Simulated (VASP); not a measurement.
Input of a VASP 6.6.1 run:

File INCAR:

```
SYSTEM = ZnO
  ALGO = Normal
  EDIFF = 1E-7
  ENCUT = 520
  ISIF = 2
  ISMEAR = 0
  LASPH = .True.
  LCHARG = .False.
  LREAL = .False.
  LWAVE = .False.
  NELM = 100
  PREC = Accurate
  SIGMA = 0.02
```

File KPOINTS:

```
k-points
0
Gamma
  8 8 5
```

The input POSCAR:

```
ZnO
1.0
    3.2493080000      0.0000000000      0.0000000000
   -1.6246540000      2.8139832727      0.0000000000
    0.0000000000      0.0000000000      5.2057090000
Zn O
2 2
Direct
    0.6649010000      0.3325990000      0.0005780000
    0.3264960000      0.6638080000      0.5027940000
    0.3278260000      0.6650260000      0.8820290000
    0.6623960000      0.3266760000      0.3767380000
```

Potentials or basis: VASP PAW PBE potentials, release 64 (Zn, O).

The run is started by

```bash
$ cat potpaw_PBE.64/Zn/POTCAR potpaw_PBE.64/O/POTCAR > POTCAR
$ mpirun -np 1 vasp_std > vasp.out
```

Problem. What does it give for the pressure?

Solution. 6.0 GPa.

Problem. Predict the band gap on the k mesh.

Solution. 0.79 eV.

Problem. What does it give for the largest force?

Solution. 0.367 eV/Å.

Stress tensor (GPa, compression positive):
```
 5.00  0.66  0.04
 0.66  5.45 -0.22
 0.04 -0.22  7.66
```

Caveat: the cell differs from its parent crystal (atoms moved at random); the cell stands under pressure.

The PBE single point behind this (4 atoms in its input) took 95 s on one MPI rank of AMD EPYC 9R45 (Zen 5). The host was shared with other jobs, which can slow a run.
